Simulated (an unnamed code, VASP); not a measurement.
# Two plane-wave programs on NbAs

```
CELL_PARAMETERS angstrom
-1.72585 1.72585 5.84000
1.72585 -1.72585 5.84000
1.72585 1.72585 -5.84000
ATOMIC_POSITIONS crystal
Nb 0.50000 0.00000 0.50000
Nb 0.75000 0.75000 0.00000
As 0.91600 0.41600 0.50000
As 0.16600 0.16600 0.00000
```

Alike in both runs: task relaxation of cell and atoms; functional PBE; k mesh 11 × 11 × 11; occupations fermi-dirac, width 0.05 eV; no spin polarisation.

|  | VASP | unnamed code |
| --- | --- | --- |
| version | VASP 6.6.1 | unnamed code |
| potentials or method | VASP PAW PBE potentials, release 64 (Nb_sv, As) | unnamed-code PAW |
| plane-wave cutoff (eV) | 600 | 420 |
| valence electrons in the cell | 36 | 56 |

```tsv
	VASP	unnamed code	unnamed code less VASP
relaxed volume (Å³/atom)	17.73	17.72	-0.002
relaxed length of the cell vector where the two differ most in proportion (Å)	6.367	6.369	+0.0020
```

VASP's potentials hold 36 valence electrons a cell and the unnamed code's 56, so a difference there can come from the potentials and not from the codes.

Noted on the unnamed code's run: the plane-wave basis is chosen anew once the cell has moved, so the energies of steps on either side of that aren't comparable.

Cost of the runs:

- unnamed code: 26 s of wall time on 2 threads of an Intel Xeon 6975P-C (Granite Rapids), started by `dft run input.yaml --threads 2 --pin off --max-ram 5632MiB --backend cpu --events-out ev --progress --plain --runs-dir out`.

Each run was timed once on a shared host, so it is rough. The unnamed code's time covers its whole relaxation, of 5 steps. The unnamed code was a development build.
